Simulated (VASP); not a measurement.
# IO (Pm-3m) in VASP: single point with PBE

Aim: the single point of IO with PBE.

Program: VASP 6.6.1. These are calculated values, not measurements. Logs are shortened: lines on timing, memory, paths and dates and some standing lists are left out, and cuts for length are marked.

**1. The cell of the first run**

The structure is cubic, space group Pm-3m (No. 221). The conventional cell has a = 3.870 Å, b = 3.870 Å, c = 3.870 Å, α = 90.00°, β = 90.00°, γ = 90.00°. Within 4.4 Å of O (site symmetry m-3m) lie 8 I at 3.35 Å and 6 O at 3.87 Å. I (site symmetry m-3m) has 8 O at 3.35 Å and 6 I at 3.87 Å within 4.4 Å.

**2. Single point, PBE**

INCAR

```
  PREC = Accurate
  ENCUT = 600
  EDIFF = 1E-6
  ISMEAR = -1
  SIGMA = 0.1
  LREAL = False
  LASPH = True
  NELM = 120
  ALGO = Normal
  ISIF = 2
  LWAVE = False
  LCHARG = False
  GGA = PE
  NBANDS = 14
  GGA_COMPAT = False
```

KPOINTS

```
Automatic mesh
0
Gamma
  9 9 9
```

POSCAR

```
IO
1.0
    3.8700920000      0.0000000000      0.0000000000
    0.0000000000      3.8700920000      0.0000000000
    0.0000000000      0.0000000000      3.8700920000
O I
1 1
Direct
    0.0000000000      0.0000000000      0.0000000000
    0.5000000000      0.5000000000      0.5000000000
```

Potentials or basis: VASP PAW PBE potentials, release 64 (O, I).

On the command line:

```console
$ cat potpaw_PBE.64/O/POTCAR potpaw_PBE.64/I/POTCAR > POTCAR
$ mpirun -np 1 vasp_std > vasp.out
```

OUTCAR:

```text
PREC = Accurate
   ENCUT = 600
   EDIFF = 1E-6
   ISMEAR = -1
   LREAL = False
   LASPH = True
   NELM = 120
   ISIF = 2
   GGA = PE

 ion  position               nearest neighbor table
   1  0.000  0.000  0.000-
   2  0.500  0.500  0.500-

  LATTYP: Found a simple cubic cell.
 ALAT       =     3.8700920000

  Lattice vectors:

 A1 = (   3.8700920000,   0.0000000000,   0.0000000000)
 A2 = (   0.0000000000,   3.8700920000,   0.0000000000)
 A3 = (   0.0000000000,   0.0000000000,   3.8700920000)

Analysis of symmetry for initial positions (statically):
=====================================================================
 Subroutine PRICEL returns:
 Original cell was already a primitive cell.

 Routine SETGRP: Setting up the symmetry group for a
 simple cubic supercell.

 Subroutine GETGRP returns: Found 48 space group operations
 (whereof 48 operations were pure point group operations)
 out of a pool of 48 trial point group operations.

The static configuration has the point symmetry O_h .

Analysis of symmetry for dynamics (positions and initial velocities):
=====================================================================
 Subroutine PRICEL returns:
 Original cell was already a primitive cell.

 Routine SETGRP: Setting up the symmetry group for a
 simple cubic supercell.

 Subroutine GETGRP returns: Found 48 space group operations
 (whereof 48 operations were pure point group operations)
 out of a pool of 48 trial point group operations.

The dynamic configuration has the point symmetry O_h .

 Subroutine INISYM returns: Found 48 space group operations
 (whereof 48 operations are pure point group operations),
 and found     1 'primitive' translations

----------------------------------------------------------------------------------------

                                     Primitive cell

  volume of cell :      57.9647

  direct lattice vectors                    reciprocal lattice vectors
     3.870092000  0.000000000  0.000000000     0.258391790  0.000000000  0.000000000
     0.000000000  3.870092000  0.000000000     0.000000000  0.258391790  0.000000000
     0.000000000  0.000000000  3.870092000     0.000000000  0.000000000  0.258391790

  length of vectors
     3.870092000  3.870092000  3.870092000     0.258391790  0.258391790  0.258391790

  position of ions in fractional coordinates (direct lattice)
[... 79 lines left out ...]
   EDIFF  = 0.1E-05   stopping-criterion for ELM
   LREAL  =      F    real-space projection
[... 7 lines left out ...]
   TEBEG  =    0.0;   TEEND  =   0.0 temperature during run
   PSTRESS=    0.0 pullay stress
   NELECT =      13.0000    total number of electrons
   NUPDOWN=      -1.0000    fix difference up-down
   EMIN   =  10.00;   EMAX   =-10.00  energy-range for DOS
   EFERMI =   0.00;   METHOD = LEGACY
   ISMEAR =    -1;   SIGMA  =   0.10  broadening in eV -4-tet -1-fermi 0-gaus
   EFERMI_NEDOS =   21; number of points for ismear=-14 and -15
   IALGO  =     38    algorithm
   IMIX   =      4    mixing-type and parameters
     AMIX     =   0.40;   BMIX     =  1.00
     AMIX_MAG =   1.60;   BMIX_MAG =  1.00
  volume/ion in A,a.u.               =      28.98       195.58
  Fermi-wavevector in a.u.,A,eV,Ry     =   0.994645  1.879606 13.460491  0.989318
  Thomas-Fermi vector in A             =   2.126610
   LORBIT       =      0    0 simple, 1 ext, 2 COOP (PROOUT), +10 PAW based schemes
   GGA     = PE    functional components
   LHFCALC =     F    Hartree Fock is set to
   AEXX    =    0.0000 exact exchange contribution
   IVDW    =     0    specifies the selected vdW correction
   LEPSILON=     F    determine dielectric tensor
   LRPA    =     F    only Hartree local field effects (RPA)
 non-spin polarized calculation
  energy-cutoff  :      600.00
  volume of cell :       57.96
 maximum number of plane-waves:      1959
 NGX is ok and might be reduce to    32

 number of electron      12.9999997 magnetization

 Free energy of the ion-electron system (eV)
  ---------------------------------------------------
  ext. energy  EPLUGINS =         0.00000000
  ---------------------------------------------------
  free energy    TOTEN  =        -3.07385056 eV

  energy without entropy =       -2.89423436  energy(sigma->0) =       -2.98404246

 E-fermi :   0.7130     XC(G=0):  -8.3252

 val. band max:        0.7124947630   @ k =   0.4444   0.0000   0.0000
 cond. band min:       0.7252594711   @ k =   0.4444   0.3333   0.0000
 fundamental gap:      0.0127647080
 Fermi energy:         0.7129602610

 k-point     1 :       0.0000    0.0000    0.0000
  band No.  band energies     occupation
      1     -14.8331      2.00000
      2     -11.4041      2.00000
      3      -0.6038      2.00000
      4      -0.6038      2.00000
      5      -0.6038      2.00000
      6       1.3596      0.00310
      7       1.3596      0.00310
      8       1.3596      0.00310
      9       7.9955      0.00000
     10       7.9955      0.00000
     11       8.1999      0.00000
     12      14.5778      0.00000
     13      14.5778      0.00000
     14      14.5778      0.00000
[... 377 lines left out ...]
      1     -14.6875      2.00000
      2     -11.0128      2.00000
      3      -2.0419      2.00000
      4      -1.7289      2.00000
      5       0.0827      1.99634
      6       0.4485      1.86736
      7       0.7724      0.71112
      8       1.0020      0.10523
      9       8.6659      0.00000
     10      10.0247      0.00000
     11      11.1940      0.00000
     12      11.6561      0.00000
     13      13.4158      0.00000
     14      14.7612      0.00000

 [... further k-points ...]

------------------------ aborting loop because EDIFF is reached ----------------------------------------

  FORCE on cell =-STRESS in cart. coord.  units (eV):
  Direction    XX          YY          ZZ          XY          YZ          ZX
  --------------------------------------------------------------------------------------
  -------------------------------------------------------------------------------------
  Total       -3.3209272     -3.3209272     -3.3209272      0.0000000      0.0000000      0.0000000
  in kB      -91.7922603    -91.7922603    -91.7922603      0.0000000      0.0000000      0.0000000
  external PRESSURE =     -91.7922603 kB  Pullay stress =       0.0000000 kB

 VOLUME and BASIS-vectors are now :
 -----------------------------------------------------------------------------
  energy-cutoff  :      600.00
  volume of cell :       57.96
      direct lattice vectors                 reciprocal lattice vectors
     3.870092000  0.000000000  0.000000000     0.258391790  0.000000000  0.000000000
     0.000000000  3.870092000  0.000000000     0.000000000  0.258391790  0.000000000
     0.000000000  0.000000000  3.870092000     0.000000000  0.000000000  0.258391790

 POSITION                                       TOTAL-FORCE (eV/Angst)
 -----------------------------------------------------------------------------------
      0.00000      0.00000      0.00000         0.000000      0.000000      0.000000
      1.93505      1.93505      1.93505         0.000000      0.000000      0.000000
 -----------------------------------------------------------------------------------
    total drift:                                0.000000     -0.000000     -0.000000

  FREE ENERGIE OF THE ION-ELECTRON SYSTEM (eV)
  ---------------------------------------------------
  free  energy   TOTEN  =        -3.0738505625 eV

  energy  without entropy=       -2.8942343614  energy(sigma->0) =       -2.98404246
```

OSZICAR:

```text
N       E                     dE             d eps       ncg     rms          rms(c)
DAV:   1     0.521124261967E+02    0.52112E+02   -0.52768E+03   980   0.822E+02
DAV:   2    -0.270162002879E+01   -0.54814E+02   -0.52238E+02  1420   0.140E+02
DAV:   3    -0.599488375278E+01   -0.32933E+01   -0.32634E+01  1256   0.358E+01
[... 11 lines left out ...]
DAV:  15    -0.307383968374E+01    0.37062E-02   -0.30747E-02  1198   0.361E-01    0.725E-02
DAV:  16    -0.307390296229E+01   -0.63279E-04   -0.26107E-04  1082   0.105E-01    0.864E-02
DAV:  17    -0.307384993602E+01    0.53026E-04   -0.39669E-04  1130   0.445E-02    0.918E-03
DAV:  18    -0.307385122706E+01   -0.12910E-05   -0.17968E-05  1100   0.160E-02    0.973E-03
DAV:  19    -0.307385075739E+01    0.46967E-06   -0.12075E-05   598   0.861E-03    0.556E-03
DAV:  20    -0.307385056246E+01    0.19492E-06   -0.19221E-06   580   0.375E-03
   1 F= -.30738506E+01 E0= -.29840425E+01  d E =-.179616E+00
```

stdout:

```text
POSCAR found type information on POSCAR O I
 POSCAR found :  2 types and       2 ions
 scaLAPACK will be used
 LDA part: xc-table for (Slater+PW92), standard interpolation
 POSCAR, INCAR and KPOINTS ok, starting setup
 FFT: planning ... GRIDC
 FFT: planning ... GRID_SOFT
 FFT: planning ... GRID
 WAVECAR not read
 entering main loop
```

Wall time 34 s (1 thread of Intel Xeon 8481C, shared host); peak memory 0.19 GiB.

Results:

```
Free energy            : -3.0739 eV
Pressure               : -9.2 GPa
Band gap on the k mesh : zero (an odd number of electrons rules out a gap without spin polarisation)
```

Levels at points of the mesh, in eV from the Fermi level:
```csv
k point,band 2,band 3,band 4,band 5,band 6,band 7,band 8,band 9,band 10,band 11
"(0.00, 0.00, 0.00)",-12.12,-1.32,-1.32,-1.32,0.65,0.65,0.65,7.28,7.28,7.49
```

Caveat: the cell stands under tension; spin-orbit coupling is left out, which moves the levels of the heavy elements; an odd number of electrons without spin polarisation forces a metal; a magnetic or distorted state may lie lower.
